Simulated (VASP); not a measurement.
# CuO2 (P6/mmm) in VASP: a series of runs

Runs on CuO2. Level: PBE. Tasks: single point.

All numbers are computed with VASP 6.6.1; they aren't measurements. Logs are shortened: lines on timing, memory, paths and dates and some standing lists are left out, and cuts for length are marked.

### 1 The cell of the first run

The structure is hexagonal, space group P6/mmm (No. 191). Conventional cell: a = 4.181 Å, b = 4.181 Å, c = 4.779 Å, α = 90.00°, β = 90.00°, γ = 120.00°. Within 3.2 Å of Cu (site symmetry 6/mmm) lie 2 Cu at 2.39 Å and 12 O at 2.51 Å. Cu (site symmetry 6/mmm) has 2 Cu at 2.39 Å and 12 O at 2.96 Å within 3.2 Å. O (site symmetry 3m) has 1 O at 1.34 Å within 1.8 Å.

The cell was generated, and may not be a known phase.

### 2 Single point, PBE, collinear spin

INCAR

```
PREC = Accurate
ENCUT = 520
EDIFF = 1E-6
ISMEAR = 0
SIGMA = 0.1
LREAL = False
LASPH = True
NELM = 150
ALGO = Normal
ISIF = 2
LWAVE = False
LCHARG = False
ISPIN = 2
MAGMOM = 1 -1 0 0 0 0
LORBIT = 11
LMAXMIX = 4
GGA = PE
NBANDS = 36
```

KPOINTS

```
Automatic mesh
0
Gamma
  6 6 4
```

POSCAR

```
CuO2
1.0
    4.1813596600      0.0000000000      0.0000000000
   -2.0906798300      3.6211636879      0.0000000000
    0.0000000000      0.0000000000      4.7793087716
Cu O
2 4
Direct
    0.0000000000      0.0000000000      0.5000000000
    0.0000000000      0.0000000000      0.0000000000
    0.3333333333      0.6666666667      0.6402766591
    0.6666666667      0.3333333333      0.6402766591
    0.6666666667      0.3333333333      0.3597233409
    0.3333333333      0.6666666667      0.3597233409
```

Potentials or basis: VASP PAW PBE potentials, release 64 (Cu, O).

The run is started by

```bash
cat potpaw_PBE.64/Cu/POTCAR potpaw_PBE.64/O/POTCAR > POTCAR
mpirun -np 1 vasp_std > vasp.out
```

OUTCAR:

```text
PREC = Accurate
   ENCUT = 520
   EDIFF = 1E-6
   ISMEAR = 0
   LREAL = False
   LASPH = True
   NELM = 150
   ISIF = 2
   ISPIN = 2
   LORBIT = 11
   GGA = PE

 ion  position               nearest neighbor table
   1  0.000  0.000  0.500-   2 2.39   2 2.39
   2  0.000  0.000  0.000-   1 2.39   1 2.39
   3  0.333  0.667  0.640-   6 1.34
   4  0.667  0.333  0.640-   5 1.34
   5  0.667  0.333  0.360-   4 1.34
   6  0.333  0.667  0.360-   3 1.34

  LATTYP: Found a hexagonal cell.
 ALAT       =     4.1813596600
 C/A-ratio  =     1.1430035109

  Lattice vectors:

 A1 = (   4.1813596600,   0.0000000000,   0.0000000000)
 A2 = (  -2.0906798300,   3.6211636879,   0.0000000000)
 A3 = (   0.0000000000,   0.0000000000,   4.7793087716)

Analysis of symmetry for initial positions (statically):
=====================================================================
 Subroutine PRICEL returns:
 Original cell was already a primitive cell.

 Routine SETGRP: Setting up the symmetry group for a
 hexagonal supercell.

 Subroutine GETGRP returns: Found 24 space group operations
 (whereof 24 operations were pure point group operations)
 out of a pool of 24 trial point group operations.

The static configuration has the point symmetry D_6h.

Analysis of symmetry for dynamics (positions and initial velocities):
=====================================================================
 Subroutine PRICEL returns:
 Original cell was already a primitive cell.

 Routine SETGRP: Setting up the symmetry group for a
 hexagonal supercell.

 Subroutine GETGRP returns: Found 24 space group operations
 (whereof 24 operations were pure point group operations)
 out of a pool of 24 trial point group operations.

The dynamic configuration has the point symmetry D_6h.

Analysis of structural, dynamic, and magnetic symmetry:
=====================================================================
 Subroutine PRICEL returns:
 Original cell was already a primitive cell.

 Routine SETGRP: Setting up the symmetry group for a
 hexagonal supercell.

 Subroutine GETGRP returns: Found 24 space group operations
 (whereof 24 operations were pure point group operations)
 out of a pool of 24 trial point group operations.

The overall configuration has the point symmetry D_6h.

 Subroutine INISYM returns: Found 24 space group operations
 (whereof 24 operations are pure point group operations),
 and found     1 'primitive' translations

----------------------------------------------------------------------------------------

                                     Primitive cell

  volume of cell :      72.3654

  direct lattice vectors                    reciprocal lattice vectors
     4.181359660  0.000000000  0.000000000     0.239156657  0.138077161  0.000000000
    -2.090679830  3.621163688  0.000000000     0.000000000  0.276154321  0.000000000
     0.000000000  0.000000000  4.779308772     0.000000000  0.000000000  0.209235278

  length of vectors
     4.181359660  4.181359660  4.779308772     0.276154321  0.276154321  0.209235278

  position of ions in fractional coordinates (direct lattice)
     0.000000000  0.000000000  0.500000000
     0.000000000  0.000000000  0.000000000
     0.333333333  0.666666667  0.640276659
     0.666666667  0.333333333  0.640276659
     0.666666667  0.333333333  0.359723341
     0.333333333  0.666666667  0.359723341

  ion indices of the primitive-cell ions
   primitive index   ion index
                 1           1
                 2           2
                 3           3
                 4           4
                 5           5
                 6           6

----------------------------------------------------------------------------------------

 KPOINTS: Automatic mesh

Automatic generation of k-mesh.
 Grid dimensions read from file:
 generate k-points for:    6    6    4

 Generating k-lattice:

  Cartesian coordinates                     Fractional coordinates (reciprocal lattice)
     0.039859443  0.023012860  0.000000000     0.166666667  0.000000000  0.000000000
     0.000000000  0.046025720  0.000000000     0.000000000  0.166666667  0.000000000
     0.000000000  0.000000000  0.052308820     0.000000000  0.000000000  0.250000000

  Length of vectors
     0.046025720  0.046025720  0.052308820

  Shift w.r.t. Gamma in fractional coordinates (k-lattice)
     0.000000000  0.000000000  0.000000000

 Subroutine IBZKPT returns following result:
 ===========================================

 Found     21 irreducible k-points:

 Following reciprocal coordinates:
            Coordinates               Weight
  0.000000  0.000000  0.000000      1.000000
  0.166667  0.000000  0.000000      6.000000
  0.333333  0.000000  0.000000      6.000000
  0.500000 -0.000000  0.000000      3.000000
  0.166667  0.166667  0.000000      6.000000
  0.333333  0.166667  0.000000     12.000000
[... 13 lines left out ...]
  0.333333  0.166667  0.500000     12.000000
  0.333333  0.333333  0.500000      2.000000
   k-points           NKPTS =     21   k-points in BZ     NKDIM =     21   number of bands    NBANDS=     36
   number of dos      NEDOS =    301   number of ions     NIONS =      6
   total plane-waves  NPLWV =  36864
   dimension x,y,z NGX =    32 NGY =   32 NGZ =   36
   dimension x,y,z NGXF=    64 NGYF=   64 NGZF=   72
   ions per type =               2   4
   NGX,Y,Z   is equivalent  to a cutoff of  12.72, 12.72, 12.52 a.u.
   NGXF,Y,Z  is equivalent  to a cutoff of  25.45, 25.45, 25.04 a.u.
 SYSTEM =  unknown system
   PREC   = accura    normal or accurate (medium, high low for compatibility)
   ISTART =      0    job   : 0-new  1-cont  2-samecut
   ICHARG =      2    charge: 1-file 2-atom 10-const
   ISPIN  =      2    spin polarized calculation?
   LNONCOLLINEAR =      F non collinear calculations
   LSORBIT =      F    spin-orbit coupling
   LASPH  =      T    aspherical Exc in radial PAW
   ENCUT  =  520.0 eV  38.22 Ry    6.18 a.u.   7.77  7.77  8.89*2*pi/ulx,y,z
   NELM   =    150;   NELMIN=  2; NELMDL= -5     # of ELM steps
   EDIFF  = 0.1E-05   stopping-criterion for ELM
   LREAL  =      F    real-space projection
[... 7 lines left out ...]
   TEBEG  =    0.0;   TEEND  =   0.0 temperature during run
   PSTRESS=    0.0 pullay stress
   NELECT =      46.0000    total number of electrons
   NUPDOWN=      -1.0000    fix difference up-down
   EMIN   =  10.00;   EMAX   =-10.00  energy-range for DOS
   EFERMI =   0.00;   METHOD = LEGACY
   ISMEAR =     0;   SIGMA  =   0.10  broadening in eV -4-tet -1-fermi 0-gaus
   EFERMI_NEDOS =   21; number of points for ismear=-14 and -15
   IALGO  =     38    algorithm
   IMIX   =      4    mixing-type and parameters
     AMIX     =   0.40;   BMIX     =  1.00
     AMIX_MAG =   1.60;   BMIX_MAG =  1.00
  volume/ion in A,a.u.               =      12.06        81.39
  Fermi-wavevector in a.u.,A,eV,Ry     =   1.407615  2.660006 26.958307  1.981380
  Thomas-Fermi vector in A             =   2.529856
   LORBIT       =     11    0 simple, 1 ext, 2 COOP (PROOUT), +10 PAW based schemes
   GGA     = PE    functional components
   LHFCALC =     F    Hartree Fock is set to
   AEXX    =    0.0000 exact exchange contribution
   IVDW    =     0    specifies the selected vdW correction
   LEPSILON=     F    determine dielectric tensor
   LRPA    =     F    only Hartree local field effects (RPA)
 spin polarized calculation
 Gauss-broadening in eV      SIGMA  =   0.10
  energy-cutoff  :      520.00
  volume of cell :       72.37
 maximum number of plane-waves:      1974
 NGX is ok and might be reduce to    32

 number of electron      45.9999998 magnetization       0.0004746

 number of electron      45.9999998 magnetization      -0.0000528

 Free energy of the ion-electron system (eV)
  ---------------------------------------------------
  ext. energy  EPLUGINS =         0.00000000
  ---------------------------------------------------
  free energy    TOTEN  =       -23.57180877 eV

  energy without entropy =      -23.56746808  energy(sigma->0) =      -23.56963843

 E-fermi :   3.0726     XC(G=0): -10.3316

 val. band max:        3.0166505293   @ k =   0.1667   0.0000   0.0000
 cond. band min:       3.1158327950   @ k =   0.1667   0.0000   0.0000
 fundamental gap:      0.0991822657
 Fermi energy:         3.0725807243

 spin component 1

 k-point     1 :       0.0000    0.0000    0.0000
  band No.  band energies     occupation
      1     -21.9325      1.00000
      2     -20.5971      1.00000
      3     -12.6170      1.00000
      4     -11.0218      1.00000
      5      -5.1593      1.00000
      6      -4.5618      1.00000
[... 27 lines left out ...]
     34      16.0727      0.00000
     35      16.0728      0.00000
[... 728 lines left out ...]
      4     -11.9644      1.00000
      5      -5.5161      1.00000
      6      -4.1676      1.00000
[... 27 lines left out ...]
     34      16.3707      0.00000
     35      19.0816      0.00000
 Fermi energy:         3.0725807243

 spin component 2

 k-point     1 :       0.0000    0.0000    0.0000
  band No.  band energies     occupation
      1     -21.9325      1.00000
      2     -20.5971      1.00000
      3     -12.6170      1.00000
      4     -11.0218      1.00000
      5      -5.1593      1.00000
      6      -4.5618      1.00000
[... 27 lines left out ...]
     34      16.0728      0.00000
     35      16.0728      0.00000
[... 728 lines left out ...]
      4     -11.9644      1.00000
      5      -5.5162      1.00000
      6      -4.1676      1.00000
[... 27 lines left out ...]
     34      16.3708      0.00000
     35      19.0817      0.00000
 [bands above 35 left out]

------------------------ aborting loop because EDIFF is reached ----------------------------------------

  FORCE on cell =-STRESS in cart. coord.  units (eV):
  Direction    XX          YY          ZZ          XY          YZ          ZX
  --------------------------------------------------------------------------------------
  -------------------------------------------------------------------------------------
  Total        0.0995908      0.0995908      1.1572913      0.0000000     -0.0000000      0.0000000
  in kB        2.2049508      2.2049508     25.6225582      0.0000000     -0.0000000      0.0000000
  external PRESSURE =      10.0108199 kB  Pullay stress =       0.0000000 kB

 VOLUME and BASIS-vectors are now :
 -----------------------------------------------------------------------------
  energy-cutoff  :      520.00
  volume of cell :       72.37
      direct lattice vectors                 reciprocal lattice vectors
     4.181359660  0.000000000  0.000000000     0.239156657  0.138077161  0.000000000
    -2.090679830  3.621163688  0.000000000     0.000000000  0.276154321  0.000000000
     0.000000000  0.000000000  4.779308772     0.000000000  0.000000000  0.209235278

 POSITION                                       TOTAL-FORCE (eV/Angst)
 -----------------------------------------------------------------------------------
      0.00000      0.00000      2.38965        -0.000000      0.000000      0.000000
      0.00000      0.00000      0.00000        -0.000000      0.000000      0.000000
     -0.00000      2.41411      3.06008         0.000000     -0.000000      0.449627
      2.09068      1.20705      3.06008        -0.000000     -0.000000      0.449627
      2.09068      1.20705      1.71923         0.000000      0.000000     -0.449627
     -0.00000      2.41411      1.71923        -0.000000      0.000000     -0.449627
 -----------------------------------------------------------------------------------
    total drift:                               -0.000000      0.000000      0.000000

  FREE ENERGIE OF THE ION-ELECTRON SYSTEM (eV)
  ---------------------------------------------------
  free  energy   TOTEN  =       -23.5718087749 eV

  energy  without entropy=      -23.5674680752  energy(sigma->0) =      -23.56963843

 total charge

# of ion       s       p       d       tot
------------------------------------------
    1        0.206   0.190   9.333   9.730
    2        0.303   0.090   9.385   9.778
    3        1.616   3.239   0.000   4.854
    4        1.616   3.239   0.000   4.854
    5        1.616   3.239   0.000   4.854
    6        1.616   3.239   0.000   4.854
--------------------------------------------------
tot          6.971  13.236  18.718  38.925

 magnetization (x)

# of ion       s       p       d       tot
------------------------------------------
    1       -0.000  -0.000  -0.000  -0.000
    2        0.000   0.000   0.000   0.000
    3        0.000  -0.000   0.000  -0.000
    4        0.000  -0.000   0.000  -0.000
    5        0.000  -0.000   0.000  -0.000
    6        0.000  -0.000   0.000  -0.000
--------------------------------------------------
tot          0.000  -0.000  -0.000  -0.000
```

Wall time 2.9 min (1 thread of Intel Xeon 8481C, shared host); peak memory 0.25 GiB.

What came out:

```
Free energy                                           : -23.5718 eV
Pressure                                              : 1.0 GPa
Largest force                                         : 0.450 eV/Å
Band gap on the k mesh                                : 0.10 eV
Net moment                                            : 0.00 μB per cell
Valence electrons inside the program's atomic spheres : Cu 9.73, 9.78; O 4.85
```

Forces on the atoms (eV/Å):
```
Cu   0.000  0.000  0.000
Cu   0.000  0.000  0.000
O    0.000  0.000  0.450
O    0.000  0.000  0.450
O    0.000  0.000 -0.450
O    0.000  0.000 -0.450
```

Stress tensor (GPa, compression positive):
```
0.22 0.00 0.00
0.00 0.22 0.00
0.00 0.00 2.56
```

### 3 Single point, PBE, collinear spin

This run uses another cell than the first one, of 12.69 Å³/atom.

INCAR

```
SYSTEM = CuO2
ALGO     = Normal         ! electronic algorithm
EDIFF    = 1E-6           ! SCF threshold, eV
ENCUT    = 520            ! plane-wave cutoff, eV
GGA      = PE             ! functional
ISIF     = 2              ! what is computed and relaxed
ISMEAR   = 0              ! smearing method
ISPIN    = 2              ! spin polarisation
LASPH    = .True.         ! aspherical terms in the spheres
LCHARG   = .False.        ! write CHGCAR
LMAXMIX  = 4              ! l up to which the mixer works
LORBIT   = 11             ! projections on sites
LREAL    = .False.        ! projectors in reciprocal space
LWAVE    = .False.        ! write WAVECAR
MAGMOM   = 1 -1 0 0 0 0   ! initial moments
NBANDS   = 36             ! bands
NELM     = 150            ! most SCF steps
PREC     = Accurate       ! precision mode
SIGMA    = 0.1            ! smearing width, eV
```

KPOINTS

```
k-points
0
Gamma
  6 6 4
  0 0 0
```

POSCAR

```
CuO2
1.0
    3.9250656000      0.0000000000      0.0000000000
   -1.9625328000      3.3992065200      0.0000000000
    0.0000000000      0.0000000000      5.7062739300
Cu O
2 4
Direct
    0.0000000000      0.0000000000      0.5000000000
    0.0000000000      0.0000000000      0.0000000000
    0.3333333300      0.6666666700      0.6215358600
    0.6666666700      0.3333333300      0.6215358600
    0.6666666700      0.3333333300      0.3784641400
    0.3333333300      0.6666666700      0.3784641400
```

Potentials or basis: VASP PAW PBE potentials, release 64 (Cu, O).

The run is started by

```bash
cat potpaw_PBE.64/Cu/POTCAR potpaw_PBE.64/O/POTCAR > POTCAR
mpirun -np 1 vasp_std > vasp.out
```

OUTCAR:

```text
SYSTEM = CuO2
   EDIFF = 1E-6
   ENCUT = 520
   GGA = PE
   ISIF = 2
   ISMEAR = 0
   ISPIN = 2
   LASPH = .True.
   LORBIT = 11
   LREAL = .False.
   NELM = 150
   PREC = Accurate

 ion  position               nearest neighbor table
   1  0.000  0.000  0.500-   3 2.37   4 2.37   5 2.37   6 2.37   3 2.37   6 2.37   4 2.37   5 2.37
                             4 2.37   5 2.37   3 2.37   6 2.37
   2  0.000  0.000  0.000-
   3  0.333  0.667  0.622-   6 1.39   1 2.37   1 2.37   1 2.37
   4  0.667  0.333  0.622-   5 1.39   1 2.37   1 2.37   1 2.37
   5  0.667  0.333  0.378-   4 1.39   1 2.37   1 2.37   1 2.37
   6  0.333  0.667  0.378-   3 1.39   1 2.37   1 2.37   1 2.37

  LATTYP: Found a hexagonal cell.
 ALAT       =     3.9250656000
 C/A-ratio  =     1.4538034549

  Lattice vectors:

 A1 = (   3.9250656000,   0.0000000000,   0.0000000000)
 A2 = (  -1.9625328000,   3.3992065200,   0.0000000000)
 A3 = (   0.0000000000,   0.0000000000,   5.7062739300)

Analysis of symmetry for initial positions (statically):
=====================================================================
[... 1808 lines left out ...]
  Total        4.7564477      4.7564477     -6.1496525      0.0000000      0.0000000      0.0000000
  in kB      100.0958839    100.0958838   -129.4148369      0.0000000      0.0000000      0.0000000
  external PRESSURE =      23.5923103 kB  Pullay stress =       0.0000000 kB

 VOLUME and BASIS-vectors are now :
 -----------------------------------------------------------------------------
  energy-cutoff  :      520.00
  volume of cell :       76.13
      direct lattice vectors                 reciprocal lattice vectors
     3.925065600  0.000000000  0.000000000     0.254772812  0.147093152  0.000000000
    -1.962532800  3.399206520  0.000000000     0.000000000  0.294186303  0.000000000
     0.000000000  0.000000000  5.706273930     0.000000000  0.000000000  0.175245705

 POSITION                                       TOTAL-FORCE (eV/Angst)
 -----------------------------------------------------------------------------------
      0.00000      0.00000      2.85314         0.000000      0.000000     -0.000000
      0.00000      0.00000      0.00000         0.000000      0.000000     -0.000000
     -0.00000      2.26614      3.54665         0.000000      0.000000     -1.063515
      1.96253      1.13307      3.54665        -0.000000      0.000000     -1.063515
      1.96253      1.13307      2.15962        -0.000000     -0.000000      1.063515
     -0.00000      2.26614      2.15962         0.000000      0.000000      1.063515
 -----------------------------------------------------------------------------------
    total drift:                                0.000000      0.000000      0.000000

  FREE ENERGIE OF THE ION-ELECTRON SYSTEM (eV)
  ---------------------------------------------------
  free  energy   TOTEN  =       -22.8212749974 eV

  energy  without entropy=      -22.8163691932  energy(sigma->0) =      -22.81882210

 total charge

# of ion       s       p       d       tot
------------------------------------------
    1        0.185   0.195   9.316   9.696
    2        0.269   0.039   9.392   9.700
    3        1.625   3.212   0.000   4.837
    4        1.625   3.212   0.000   4.837
    5        1.625   3.212   0.000   4.837
    6        1.625   3.212   0.000   4.837
--------------------------------------------------
tot          6.954  13.081  18.708  38.743

 magnetization (x)

# of ion       s       p       d       tot
------------------------------------------
    1       -0.000   0.000   0.000   0.000
    2        0.000  -0.000  -0.000  -0.000
    3       -0.000  -0.000   0.000  -0.000
    4       -0.000  -0.000   0.000  -0.000
    5       -0.000  -0.000   0.000  -0.000
    6       -0.000  -0.000   0.000  -0.000
--------------------------------------------------
tot         -0.000  -0.000   0.000  -0.000
```

stdout:

```text
POSCAR found type information on POSCAR CuO
 POSCAR found :  2 types and       6 ions
 scaLAPACK will be used
 LDA part: xc-table for (Slater+PW92), standard interpolation
 POSCAR, INCAR and KPOINTS ok, starting setup
 FFT: planning ... GRIDC
 FFT: planning ... GRID_SOFT
 FFT: planning ... GRID
 WAVECAR not read
 entering main loop
```

Run time: 4.7 min. Hardware: 1 thread of Intel Xeon 8481C, shared host; peak memory 0.26 GiB.

What came out:

* Free energy: -22.8213 eV
* Pressure: 2.4 GPa
* Largest force: 1.064 eV/Å
* Band gap on the k mesh: 0.08 eV (least direct gap 0.20 eV)
* Net moment: 0.00 μB per cell
* Valence electrons inside the program's atomic spheres: Cu 9.70; O 4.84

Forces in eV/Å, atoms in the order of the input:
```
Cu   0.000  0.000  0.000
Cu   0.000  0.000  0.000
O    0.000  0.000 -1.064
O    0.000  0.000 -1.064
O    0.000  0.000  1.064
O    0.000  0.000  1.064
```

Caveat: the stress differs along the axes, from -13 to 10 GPa; forces of over 1 eV/Å act on the atoms, so gaps and moduli don't describe the material at rest. A k mesh can miss the band edges.

(Part 1 of 2 ends here.)
